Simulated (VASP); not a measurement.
# GaSb (Imm2) in VASP: single point with PBE

Aim: the single point of GaSb with PBE.

Everything below comes from runs of VASP 6.6.1. Logs are shortened: lines on timing, memory, paths and dates and some standing lists are left out, and cuts for length are marked.

### 1 The cell of the first run

The structure is orthorhombic, space group Imm2 (No. 44). The conventional cell has a = 4.326 Å, b = 4.326 Å, c = 6.118 Å, α = 90.00°, β = 90.00°, γ = 90.00°. Within 3.5 Å of Ga (site symmetry mm2) lie 4 Sb at 2.63 to 2.67 Å. Within 3.5 Å of Sb (site symmetry mm2) lie 4 Ga at 2.63 to 2.67 Å.

### 2 Single point, PBE

Contents of INCAR:

```
SYSTEM = GaSb
PREC = Accurate
ENCUT = 500
EDIFF = 1E-6
ISMEAR = 0
SIGMA = 0.01
LREAL = .FALSE.
LASPH = .TRUE.
NELM = 120
ALGO = Normal
ISIF = 2
LWAVE = .FALSE.
LCHARG = .TRUE.
GGA = PE
LELF = .TRUE.
LVHAR = .TRUE.
NBANDS = 16
GGA_COMPAT = .FALSE.
```

Contents of KPOINTS:

```
regular mesh
0
G
  5 5 5
  0 0 0
```

Contents of POSCAR:

```
GaSb
1.0
    0.0000000000      3.0590000000      3.0590000000
    3.0590000000      0.0000000000      3.0590000000
    3.0590000000      3.0590000000      0.0000000000
Ga Sb
1 1
Direct
    0.0049035633      0.0049035633     -0.0049035633
    0.2500000000      0.2500000000      0.2500000000
```

Potentials or basis: VASP PAW PBE potentials, release 64 (Ga_d, Sb).

The run is started by

```bash
cat potpaw_PBE.64/Ga_d/POTCAR potpaw_PBE.64/Sb/POTCAR > POTCAR
mpirun -np 1 vasp_std > vasp.out
```

OUTCAR:

```text
SYSTEM = GaSb
   PREC = Accurate
   ENCUT = 500
   EDIFF = 1E-6
   ISMEAR = 0
   LREAL = .FALSE.
   LASPH = .TRUE.
   NELM = 120
   ISIF = 2
   GGA = PE

 ion  position               nearest neighbor table
   1  0.005  0.005  0.995-   2 2.63   2 2.63   2 2.67   2 2.67
   2  0.250  0.250  0.250-   1 2.63   1 2.63   1 2.67   1 2.67

  LATTYP: Found a face centered cubic cell.
 ALAT       =     6.1180000000

  Lattice vectors:

 A1 = (   0.0000000000,   3.0590000000,   3.0590000000)
 A2 = (   3.0590000000,   0.0000000000,   3.0590000000)
 A3 = (   3.0590000000,   3.0590000000,   0.0000000000)

Analysis of symmetry for initial positions (statically):
=====================================================================
 Subroutine PRICEL returns:
 Original cell was already a primitive cell.

 Routine SETGRP: Setting up the symmetry group for a
 face centered cubic supercell.

 Subroutine GETGRP returns: Found  4 space group operations
 (whereof  4 operations were pure point group operations)
 out of a pool of 48 trial point group operations.

The static configuration has the point symmetry C_2v.

Analysis of symmetry for dynamics (positions and initial velocities):
=====================================================================
 Subroutine PRICEL returns:
 Original cell was already a primitive cell.

 Routine SETGRP: Setting up the symmetry group for a
 face centered cubic supercell.

 Subroutine GETGRP returns: Found  4 space group operations
 (whereof  4 operations were pure point group operations)
 out of a pool of 48 trial point group operations.

The dynamic configuration has the point symmetry C_2v.

 Subroutine INISYM returns: Found  4 space group operations
 (whereof  4 operations are pure point group operations),
 and found     1 'primitive' translations

----------------------------------------------------------------------------------------

                                     Primitive cell

  volume of cell :      57.2491

  direct lattice vectors                    reciprocal lattice vectors
     0.000000000  3.059000000  3.059000000    -0.163452109  0.163452109  0.163452109
     3.059000000  0.000000000  3.059000000     0.163452109 -0.163452109  0.163452109
     3.059000000  3.059000000  0.000000000     0.163452109  0.163452109 -0.163452109
[... 74 lines left out ...]
 SYSTEM =  GaSb
   PREC   = accura    normal or accurate (medium, high low for compatibility)
   ISTART =      0    job   : 0-new  1-cont  2-samecut
   ICHARG =      2    charge: 1-file 2-atom 10-const
   ISPIN  =      1    spin polarized calculation?
   LNONCOLLINEAR =      F non collinear calculations
   LSORBIT =      F    spin-orbit coupling
   LASPH  =      T    aspherical Exc in radial PAW
   ENCUT  =  500.0 eV  36.75 Ry    6.06 a.u.   7.89  7.89  7.89*2*pi/ulx,y,z
   NELM   =    120;   NELMIN=  2; NELMDL= -5     # of ELM steps
   EDIFF  = 0.1E-05   stopping-criterion for ELM
   LREAL  =      F    real-space projection
   EDIFFG = 0.1E-04   stopping-criterion for IOM
   NSW    =      0    number of steps for IOM
   IBRION =     -1    ionic relax: 0-MD 1-quasi-New 2-CG
   NFREE  =      0    steps in history (QN), initial steepest desc. (CG)
   ISIF   =      2    stress and relaxation
   ISYM   =      2    0-nonsym 1-usesym 2-fastsym
   POTIM  = 0.5000    time-step for ionic-motion
   TEBEG  =    0.0;   TEEND  =   0.0 temperature during run
   PSTRESS=    0.0 pullay stress
   NELECT =      18.0000    total number of electrons
   NUPDOWN=      -1.0000    fix difference up-down
   EMIN   =  10.00;   EMAX   =-10.00  energy-range for DOS
   EFERMI =   0.00;   METHOD = LEGACY
   ISMEAR =     0;   SIGMA  =   0.01  broadening in eV -4-tet -1-fermi 0-gaus
   EFERMI_NEDOS =   21; number of points for ismear=-14 and -15
   IALGO  =     38    algorithm
   IMIX   =      4    mixing-type and parameters
     AMIX     =   0.40;   BMIX     =  1.00
     AMIX_MAG =   1.60;   BMIX_MAG =  1.00
  volume/ion in A,a.u.               =      28.62       193.17
  Fermi-wavevector in a.u.,A,eV,Ry     =   1.113208  2.103657 16.860766  1.239231
  Thomas-Fermi vector in A             =   2.249790
   LORBIT       =      0    0 simple, 1 ext, 2 COOP (PROOUT), +10 PAW based schemes
   GGA     = PE    functional components
   LHFCALC =     F    Hartree Fock is set to
   AEXX    =    0.0000 exact exchange contribution
   IVDW    =     0    specifies the selected vdW correction
   LEPSILON=     F    determine dielectric tensor
   LRPA    =     F    only Hartree local field effects (RPA)
 non-spin polarized calculation
 Gauss-broadening in eV      SIGMA  =   0.01
  energy-cutoff  :      500.00
  volume of cell :       57.25
 maximum number of plane-waves:      1470
   NGX = 15   NGY = 15   NGZ = 15

 number of electron      18.0000003 magnetization

 Free energy of the ion-electron system (eV)
  ---------------------------------------------------
  ext. energy  EPLUGINS =         0.00000000
  ---------------------------------------------------
  free energy    TOTEN  =        -7.27478581 eV

  energy without entropy =       -7.27478526  energy(sigma->0) =       -7.27478554

 E-fermi :   4.9485     XC(G=0):  -9.0769

 val. band max:        4.9258980108   @ k =   0.0000   0.0000   0.0000
 cond. band min:       4.9710425183   @ k =   0.0000   0.0000   0.0000
 fundamental gap:      0.0451445075
 Fermi energy:         4.9484702707

 k-point     1 :       0.0000    0.0000    0.0000
  band No.  band energies     occupation
      1     -10.1578      2.00000
      2     -10.1568      2.00000
      3     -10.1553      2.00000
      4     -10.1072      2.00000
      5     -10.1071      2.00000
      6      -6.5900      2.00000
[... 433 lines left out ...]
      3     -10.1356      2.00000
      4     -10.1129      2.00000
      5     -10.1062      2.00000
      6      -4.4154      2.00000
[... 8 lines left out ...]
     15      14.2750      0.00000
     16      16.6330      0.00000

 [... further k-points ...]
[... 5 lines left out ...]
  --------------------------------------------------------------------------------------
  -------------------------------------------------------------------------------------
  Total        0.9641660      0.9641660      1.0025723      0.2464763      0.0000000      0.0000000
  in kB       26.9832307     26.9832307     28.0580747      6.8979063      0.0000000      0.0000000
  external PRESSURE =      27.3415120 kB  Pullay stress =       0.0000000 kB

 VOLUME and BASIS-vectors are now :
 -----------------------------------------------------------------------------
  energy-cutoff  :      500.00
  volume of cell :       57.25
      direct lattice vectors                 reciprocal lattice vectors
     0.000000000  3.059000000  3.059000000    -0.163452109  0.163452109  0.163452109
     3.059000000  0.000000000  3.059000000     0.163452109 -0.163452109  0.163452109
     3.059000000  3.059000000  0.000000000     0.163452109  0.163452109 -0.163452109

 POSITION                                       TOTAL-FORCE (eV/Angst)
 -----------------------------------------------------------------------------------
      3.05900      3.05900      0.03000         0.000000      0.000000     -0.203301
      1.52950      1.52950      1.52950         0.000000      0.000000      0.203301
 -----------------------------------------------------------------------------------
    total drift:                                0.000002      0.000002      0.000680

  FREE ENERGIE OF THE ION-ELECTRON SYSTEM (eV)
  ---------------------------------------------------
  free  energy   TOTEN  =        -7.2747858121 eV

  energy  without entropy=       -7.2747852590  energy(sigma->0) =       -7.27478554
```

stdout:

```text
POSCAR found type information on POSCAR GaSb
 POSCAR found :  2 types and       2 ions
 scaLAPACK will be used
 LDA part: xc-table for (Slater+PW92), standard interpolation
 POSCAR, INCAR and KPOINTS ok, starting setup
 FFT: planning ... GRIDC
 FFT: planning ... GRID_SOFT
 FFT: planning ... GRID
 WAVECAR not read
 entering main loop
```

It took 23 s on 1 thread of Intel Xeon 8481C, shared host; peak memory 0.18 GiB.

What came out:

* Free energy: -7.2748 eV
* Pressure: 2.7 GPa
* Largest force: 0.203 eV/Å
* Band gap on the k mesh: 0.05 eV

Forces on the atoms (eV/Å):
```
Ga   0.000  0.000 -0.203
Sb   0.000  0.000  0.203
```

Caveat: semilocal functionals underestimate gaps, and a narrow one can read as zero; spin-orbit coupling is left out, which moves the levels of the heavy elements. A k mesh can miss the band edges.
